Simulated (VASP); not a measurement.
# AlPCl2 in VASP: further runs

The runs below take AlPCl2 through single point, with PBE+D3(BJ).

Program: VASP 6.6.1. These are calculated values, not measurements. Logs are shortened: lines on timing, memory, paths and dates and some standing lists are left out, and cuts for length are marked.

## Step 1: The cell of the first run

The cell holds a slab with vacuum, 4 atoms: a = 3.930 Å, b = 3.930 Å, c = 33.960 Å, α = 90.00°, β = 90.00°, γ = 120.00°.

## Step 2: Single point, PBE+D3(BJ)

The input, INCAR:

```
SYSTEM = AlPCl2
  PREC = Accurate
  ENCUT = 400
  EDIFF = 1E-6
  ISMEAR = 0
  SIGMA = 0.1
  LREAL = .FALSE.
  LASPH = .TRUE.
  NELM = 120
  ALGO = Normal
  ISIF = 2
  LWAVE = .FALSE.
  LCHARG = .FALSE.
  LDIPOL = .TRUE.
  IDIPOL = 3
  DIPOL = 0.5 0.5 0.472
  GGA = PE
  IVDW = 12
  NBANDS = 19
  GGA_COMPAT = .FALSE.
  NELMDL = -8
```

The input, KPOINTS:

```
regular mesh
0
G
  6 6 1
  0 0 0
```

The input, POSCAR:

```
AlPCl2
1.0
    3.9302112489      0.0000000000      0.0000000000
   -1.9651056245      3.4036627838      0.0000000000
    0.0000000000      0.0000000000     33.9600000000
Al P Cl
1 1 2
Direct
    0.3333333333      0.6666666667      0.4832770495
    0.6666666667      0.3333333333      0.4606975803
    0.3333333333      0.6666666667      0.5450379777
    0.6666666667      0.3333333333      0.3996799719
```

Potentials or basis: VASP PAW PBE potentials, release 64 (Al, P, Cl).

Command:

```bash
cat potpaw_PBE.64/Al/POTCAR potpaw_PBE.64/P/POTCAR potpaw_PBE.64/Cl/POTCAR > POTCAR
mpirun -np 1 vasp_std > vasp.out
```

OUTCAR:

```text
SYSTEM = AlPCl2
   PREC = Accurate
   ENCUT = 400
   EDIFF = 1E-6
   ISMEAR = 0
   LREAL = .FALSE.
   LASPH = .TRUE.
   NELM = 120
   ISIF = 2
   GGA = PE
   IVDW = 12
   NELMDL = -8
 IVDW          = 12

 ion  position               nearest neighbor table
   1  0.333  0.667  0.483-   3 2.10   2 2.40   2 2.40   2 2.40
   2  0.667  0.333  0.461-   4 2.07   1 2.40   1 2.40   1 2.40
   3  0.333  0.667  0.545-   1 2.10
   4  0.667  0.333  0.400-   2 2.07

  LATTYP: Found a hexagonal cell.
 ALAT       =     3.9302112489
 C/A-ratio  =     8.6407569083

  Lattice vectors:

 A1 = (   3.9302112489,   0.0000000000,   0.0000000000)
 A2 = (  -1.9651056245,   3.4036627838,   0.0000000000)
 A3 = (   0.0000000000,   0.0000000000,  33.9600000000)

Analysis of symmetry for initial positions (statically):
=====================================================================
 Subroutine PRICEL returns:
 Original cell was already a primitive cell.

 Routine SETGRP: Setting up the symmetry group for a
 hexagonal supercell.

 Subroutine GETGRP returns: Found  6 space group operations
 (whereof  6 operations were pure point group operations)
 out of a pool of 24 trial point group operations.

The static configuration has the point symmetry C_3v.

Analysis of symmetry for dynamics (positions and initial velocities):
=====================================================================
 Subroutine PRICEL returns:
 Original cell was already a primitive cell.

 Routine SETGRP: Setting up the symmetry group for a
 hexagonal supercell.

 Subroutine GETGRP returns: Found  6 space group operations
 (whereof  6 operations were pure point group operations)
 out of a pool of 24 trial point group operations.

The dynamic configuration has the point symmetry C_3v.

 Subroutine INISYM returns: Found  6 space group operations
 (whereof  6 operations are pure point group operations),
 and found     1 'primitive' translations

----------------------------------------------------------------------------------------

                                     Primitive cell

  volume of cell :     454.2868

  direct lattice vectors                    reciprocal lattice vectors
     3.930211249  0.000000000  0.000000000     0.254439249  0.146900569  0.000000000
    -1.965105625  3.403662784  0.000000000     0.000000000  0.293801138  0.000000000
     0.000000000  0.000000000 33.960000000     0.000000000  0.000000000  0.029446408

  length of vectors
     3.930211249  3.930211249 33.960000000     0.293801138  0.293801138  0.029446408

  position of ions in fractional coordinates (direct lattice)
     0.333333333  0.666666667  0.483277050
     0.666666667  0.333333333  0.460697580
     0.333333333  0.666666667  0.545037978
     0.666666667  0.333333333  0.399679972

  ion indices of the primitive-cell ions
   primitive index   ion index
                 1           1
                 2           2
                 3           3
                 4           4

----------------------------------------------------------------------------------------

 KPOINTS: regular mesh

Automatic generation of k-mesh.
 Grid dimensions read from file:
 generate k-points for:    6    6    1

 Generating k-lattice:

  Cartesian coordinates                     Fractional coordinates (reciprocal lattice)
     0.042406542  0.024483428  0.000000000     0.166666667 -0.000000000  0.000000000
     0.000000000  0.048966856  0.000000000     0.000000000  0.166666667  0.000000000
     0.000000000  0.000000000  0.029446408     0.000000000  0.000000000  1.000000000

  Length of vectors
     0.048966856  0.048966856  0.029446408

  Shift w.r.t. Gamma in fractional coordinates (k-lattice)
     0.000000000  0.000000000  0.000000000

 Subroutine IBZKPT returns following result:
 ===========================================

 Found      7 irreducible k-points:

 Following reciprocal coordinates:
            Coordinates               Weight
  0.000000  0.000000  0.000000      1.000000
  0.166667  0.000000  0.000000      6.000000
  0.333333  0.000000  0.000000      6.000000
  0.500000  0.000000  0.000000      3.000000
  0.166667  0.166667  0.000000      6.000000
  0.333333  0.166667  0.000000     12.000000
  0.333333  0.333333  0.000000      2.000000
   k-points           NKPTS =      7   k-points in BZ     NKDIM =      7   number of bands    NBANDS=     19
   number of dos      NEDOS =    301   number of ions     NIONS =      4
   total plane-waves  NPLWV = 175616
   dimension x,y,z NGX =    28 NGY =   28 NGZ =  224
   dimension x,y,z NGXF=    56 NGYF=   56 NGZF=  448
   ions per type =               1   1   2
   NGX,Y,Z   is equivalent  to a cutoff of  11.84, 11.84, 10.97 a.u.
   NGXF,Y,Z  is equivalent  to a cutoff of  23.69, 23.69, 21.93 a.u.
 SYSTEM =  AlPCl2
   PREC   = accura    normal or accurate (medium, high low for compatibility)
   ISTART =      0    job   : 0-new  1-cont  2-samecut
   ICHARG =      2    charge: 1-file 2-atom 10-const
   ISPIN  =      1    spin polarized calculation?
   LNONCOLLINEAR =      F non collinear calculations
   LSORBIT =      F    spin-orbit coupling
   LASPH  =      T    aspherical Exc in radial PAW
   ENCUT  =  400.0 eV  29.40 Ry    5.42 a.u.   6.41  6.41 55.38*2*pi/ulx,y,z
   NELM   =    120;   NELMIN=  2; NELMDL= -8     # of ELM steps
   EDIFF  = 0.1E-05   stopping-criterion for ELM
   LREAL  =      F    real-space projection
   EDIFFG = 0.1E-04   stopping-criterion for IOM
   NSW    =      0    number of steps for IOM
   IBRION =     -1    ionic relax: 0-MD 1-quasi-New 2-CG
   NFREE  =      0    steps in history (QN), initial steepest desc. (CG)
   ISIF   =      2    stress and relaxation
   ISYM   =      2    0-nonsym 1-usesym 2-fastsym
   POTIM  = 0.5000    time-step for ionic-motion
   TEBEG  =    0.0;   TEEND  =   0.0 temperature during run
   PSTRESS=    0.0 pullay stress
   NELECT =      22.0000    total number of electrons
   NUPDOWN=      -1.0000    fix difference up-down
   EMIN   =  10.00;   EMAX   =-10.00  energy-range for DOS
   EFERMI =   0.00;   METHOD = LEGACY
   ISMEAR =     0;   SIGMA  =   0.10  broadening in eV -4-tet -1-fermi 0-gaus
   EFERMI_NEDOS =   21; number of points for ismear=-14 and -15
   IALGO  =     38    algorithm
   IMIX   =      4    mixing-type and parameters
     AMIX     =   0.40;   BMIX     =  1.00
     AMIX_MAG =   1.60;   BMIX_MAG =  1.00
  volume/ion in A,a.u.               =     113.57       766.42
  Fermi-wavevector in a.u.,A,eV,Ry     =   0.596722  1.127642  4.844731  0.356078
  Thomas-Fermi vector in A             =   1.647176
   LORBIT       =      0    0 simple, 1 ext, 2 COOP (PROOUT), +10 PAW based schemes
   GGA     = PE    functional components
   LHFCALC =     F    Hartree Fock is set to
   AEXX    =    0.0000 exact exchange contribution
   IVDW    =    12    specifies the selected vdW correction
   LEPSILON=     F    determine dielectric tensor
   LRPA    =     F    only Hartree local field effects (RPA)
 non-spin polarized calculation
 Gauss-broadening in eV      SIGMA  =   0.10
  energy-cutoff  :      400.00
  volume of cell :      454.29
 maximum number of plane-waves:      8331
 NGX is ok and might be reduce to    28
   NGX = 13   NGY = 13   NGZ =111

 dipolmoment           0.000000      0.000000     -0.000001 electrons x Angstroem

 number of electron      21.9999997 magnetization

 dipolmoment           0.000000      0.000000      0.091746 electrons x Angstroem

 Free energy of the ion-electron system (eV)
  ---------------------------------------------------
  ext. energy  EPLUGINS =         0.00000000
  ---------------------------------------------------
  free energy    TOTEN  =       -16.10959256 eV

  energy without entropy =      -16.10959256  energy(sigma->0) =      -16.10959256

 E-fermi :  -4.2123     XC(G=0):  -2.0991

 val. band max:       -4.7259810440   @ k =   0.0000   0.0000   0.0000
 cond. band min:      -2.8311704238   @ k =   0.0000   0.0000   0.0000
 fundamental gap:      1.8948106201
 Fermi energy:        -4.2122704319

 k-point     1 :       0.0000    0.0000    0.0000
  band No.  band energies     occupation
      1     -20.4460      2.00000
      2     -18.8094      2.00000
      3     -15.1043      2.00000
      4     -10.0463      2.00000
      5      -7.8281      2.00000
      6      -7.3439      2.00000
      7      -7.3439      2.00000
      8      -5.8965      2.00000
      9      -5.8965      2.00000
     10      -4.7260      2.00000
     11      -4.7260      2.00000
     12      -2.8312      0.00000
     13      -1.4092      0.00000
     14       0.2182      0.00000
     15       0.2182      0.00000
     16       0.8511      0.00000
     17       1.3654      0.00000
     18       1.8172      0.00000
     19       1.9820      0.00000

 k-point     2 :       0.1667    0.0000    0.0000
  band No.  band energies     occupation
      1     -20.3984      2.00000
      2     -18.7609      2.00000
      3     -14.9295      2.00000
      4      -9.9926      2.00000
      5      -8.0084      2.00000
      6      -7.8141      2.00000
      7      -7.4694      2.00000
      8      -6.3023      2.00000
      9      -6.0108      2.00000
     10      -5.5668      2.00000
     11      -4.9051      2.00000
     12      -2.3632      0.00000
     13      -0.9262      0.00000
     14       0.3771      0.00000
     15       1.0326      0.00000
     16       1.1516      0.00000
     17       1.7045      0.00000
     18       1.9191      0.00000
     19       2.3810      0.00000

 k-point     3 :       0.3333    0.0000    0.0000
  band No.  band energies     occupation
      1     -20.3007      2.00000
      2     -18.6611      2.00000
      3     -14.5028      2.00000
      4      -9.9972      2.00000
      5      -9.0490      2.00000
      6      -8.0074      2.00000
      7      -7.7084      2.00000
      8      -6.8818      2.00000
      9      -6.4201      2.00000
     10      -6.2202      2.00000
     11      -5.1707      2.00000
     12      -2.0230      0.00000
     13      -1.4112      0.00000
     14       0.8307      0.00000
     15       2.2836      0.00000
     16       2.5006      0.00000
     17       2.5777      0.00000
     18       2.8124      0.00000
     19       3.2762      0.00000

 k-point     4 :       0.5000    0.0000    0.0000
  band No.  band energies     occupation
      1     -20.2506      2.00000
      2     -18.6098      2.00000
      3     -14.2258      2.00000
      4     -10.2520      2.00000
      5      -9.3344      2.00000
      6      -8.1593      2.00000
      7      -7.8218      2.00000
      8      -7.0727      2.00000
      9      -6.7059      2.00000
     10      -6.3160      2.00000
     11      -5.2771      2.00000
     12      -2.0637      0.00000
     13      -1.4831      0.00000
     14       0.3924      0.00000
     15       2.7132      0.00000
     16       2.9411      0.00000
     17       3.5911      0.00000
     18       3.6551      0.00000
     19       4.3706      0.00000

 k-point     5 :       0.1667    0.1667    0.0000
  band No.  band energies     occupation
      1     -20.3255      2.00000
      2     -18.6865      2.00000
      3     -14.6238      2.00000
      4      -9.9486      2.00000
      5      -8.6879      2.00000
      6      -8.0300      2.00000
      7      -7.7435      2.00000
      8      -6.6274      2.00000
      9      -6.5092      2.00000
     10      -5.9899      2.00000
     11      -5.3522      2.00000
     12      -1.9305      0.00000
     13      -0.1887      0.00000
     14       0.2357      0.00000
     15       1.1715      0.00000
     16       2.0391      0.00000
     17       2.3446      0.00000
     18       2.4767      0.00000
     19       3.0690      0.00000

 k-point     6 :       0.3333    0.1667    0.0000
  band No.  band energies     occupation
      1     -20.2510      2.00000
      2     -18.6101      2.00000
      3     -14.2369      2.00000
      4     -10.0801      2.00000
      5      -9.2290      2.00000
      6      -8.3543      2.00000
      7      -7.9738      2.00000
      8      -7.0295      2.00000
      9      -6.6650      2.00000
     10      -6.4035      2.00000
     11      -5.6794      2.00000
     12      -1.5640      0.00000
     13      -0.5488      0.00000
     14       0.6737      0.00000
     15       1.8023      0.00000
     16       2.6167      0.00000
     17       3.1809      0.00000
     18       3.8595      0.00000
     19       3.9691      0.00000

 k-point     7 :       0.3333    0.3333    0.0000
  band No.  band energies     occupation
      1     -20.2260      2.00000
      2     -18.5846      2.00000
      3     -14.0903      2.00000
      4     -10.0026      2.00000
      5      -9.2143      2.00000
      6      -8.8824      2.00000
      7      -8.0169      2.00000
      8      -7.1477      2.00000
      9      -6.5837      2.00000
     10      -6.5723      2.00000
     11      -6.0855      2.00000
     12      -1.3984      0.00000
     13       0.8202      0.00000
     14       0.9732      0.00000
     15       1.6712      0.00000
     16       2.2960      0.00000
     17       3.3114      0.00000
     18       4.2507      0.00000
     19       4.3740      0.00000

------------------------ aborting loop because EDIFF is reached ----------------------------------------

 vacuum level on the upper side and lower side of the slab       (xc-potential included)         0.603        -0.616

 Edisp (eV)   -0.67247

 E8    (eV) :    -0.2712

  FORCE on cell =-STRESS in cart. coord.  units (eV):
  Direction    XX          YY          ZZ          XY          YZ          ZX
  --------------------------------------------------------------------------------------
  -------------------------------------------------------------------------------------
  Total      -0.05131    -0.05131    -0.30688     0.00000     0.00000     0.00000
  in kB      -0.18097    -0.18097    -1.08229     0.00000     0.00000     0.00000
  external pressure =       -0.48 kB  Pullay stress =        0.00 kB

 VOLUME and BASIS-vectors are now :
 -----------------------------------------------------------------------------
  energy-cutoff  :      400.00
  volume of cell :      454.29
      direct lattice vectors                 reciprocal lattice vectors
     3.930211249  0.000000000  0.000000000     0.254439249  0.146900569  0.000000000
    -1.965105625  3.403662784  0.000000000     0.000000000  0.293801138  0.000000000
     0.000000000  0.000000000 33.960000000     0.000000000  0.000000000  0.029446408

 POSITION                                       TOTAL-FORCE (eV/Angst)
 -----------------------------------------------------------------------------------
     -0.00000      2.26911     16.41209        -0.000000      0.000000      0.023420
      1.96511      1.13455     15.64529        -0.000000      0.000000     -0.102712
     -0.00000      2.26911     18.50949         0.000000     -0.000000     -0.024010
      1.96511      1.13455     13.57313         0.000000     -0.000000      0.103302
 -----------------------------------------------------------------------------------
    total drift:                               -0.000000     -0.000000      0.000169

  FREE ENERGIE OF THE ION-ELECTRON SYSTEM (eV)
  ---------------------------------------------------
  free  energy   TOTEN  =       -16.7820624068 eV

  energy  without entropy=      -16.7820624068  energy(sigma->0) =      -16.78206241

 vacuum level on the upper side and lower side of the slab         2.426         1.185
```

It took 86 s on 1 thread of Intel Xeon 8481C, shared host; peak memory 0.44 GiB.

What came out:

```yaml
Free_energy: -16.7821 eV
Largest_force: 0.103 eV/Å
Band_gap_on_the_k_mesh: 1.89 eV
Dispersion_energy_per_atom: -0.168 eV
```

Forces on the atoms (eV/Å):
```
Al   0.000  0.000  0.023
P    0.000  0.000 -0.103
Cl   0.000  0.000 -0.024
Cl   0.000  0.000  0.103
```

## Step 3: Single point, PBE+D3(BJ)

The input, INCAR:

```
SYSTEM = AlPCl2
PREC = Accurate
ENCUT = 400
EDIFF = 1E-6
ISMEAR = 0
SIGMA = 0.02
LREAL = .FALSE.
LASPH = .TRUE.
NELM = 120
ALGO = Normal
ISIF = 2
LWAVE = .FALSE.
LCHARG = .FALSE.
LDIPOL = .TRUE.
IDIPOL = 3
DIPOL = 0.5 0.5 0.472
GGA = PE
IVDW = 12
NBANDS = 19
GGA_COMPAT = .FALSE.
NELMDL = -8
```

The input, KPOINTS:

```
regular mesh
0
G
  9 9 1
  0 0 0
```

The input, POSCAR:

```
AlPCl2
1.0
    3.9298781918      0.0000000000      0.0000000000
   -1.9649390959      3.4033743478      0.0000000000
    0.0000000000      0.0000000000     33.9600000000
Al P Cl
1 1 2
Direct
    0.3333333333      0.6666666667      0.4832834532
    0.6666666667      0.3333333333      0.4606818358
    0.3333333333      0.6666666667      0.5450495166
    0.6666666667      0.3333333333      0.3996777738
```

Potentials or basis: VASP PAW PBE potentials, release 64 (Al, P, Cl).

Command:

```bash
cat potpaw_PBE.64/Al/POTCAR potpaw_PBE.64/P/POTCAR potpaw_PBE.64/Cl/POTCAR > POTCAR
mpirun -np 1 vasp_std > vasp.out
```

It took 2.5 min on 1 thread of Intel Xeon 8481C, shared host; peak memory 0.47 GiB.

It converged, with:

```
Free energy                : -16.7853 eV
Largest force              : 0.099 eV/Å
Band gap on the k mesh     : 1.90 eV
Dispersion energy per atom : -0.168 eV
```

Forces in eV/Å, atoms in the order of the input:
```
Al   0.000  0.000  0.026
P    0.000  0.000 -0.098
Cl   0.000  0.000 -0.028
Cl   0.000  0.000  0.099
```

Levels at points of the mesh, in eV from the valence-band top:
| k point | band 7 | band 8 | band 9 | band 10 | band 11 | band 12 | band 13 | band 14 | band 15 | band 16 |
| --- | --- | --- | --- | --- | --- | --- | --- | --- | --- | --- |
| (0.00, 0.00, 0.00) | -2.62 | -1.17 | -1.17 | 0.00 | 0.00 | 1.90 | 3.32 | 4.95 | 4.95 | 5.57 |
